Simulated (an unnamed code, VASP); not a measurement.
**One calculation of BN, two programs**

```
B N
1.0
     0.00803    1.80483    1.80483
     1.80483    0.00803    1.80483
     1.81286    1.81286    0.00000
B N
1 1
Direct
  0.00001 0.00001 0.99999
  0.24999 0.24999 0.25001
```

Change from the starting cell: shear_xy strain +0.9%.

Alike in both runs: task single point; functional r2SCAN; k mesh 12 × 12 × 12; no spin polarisation.

|  | VASP | unnamed code |
| --- | --- | --- |
| version | VASP 6.6.1 | unnamed code |
| potentials or method | VASP PAW PBE potentials, release 64 (B_h, N_h) | plane waves, PAW |
| plane-wave cutoff (eV) | 1460 | 500 |
| occupations | gaussian, width 0.01 eV | fixed |
| valence electrons in the cell | 8 | 8 |

```csv
,VASP,unnamed code,unnamed code less VASP
gap on the k mesh at the Fermi level (eV),4.97,4.98,+0.005
pressure (GPa),-0.4,0.1,+0.47
"traceless stress, the component that is largest in VASP (GPa)",-4.17,-4.16,+0.006
```

VASP's potentials were made for PBE, not for r2SCAN.
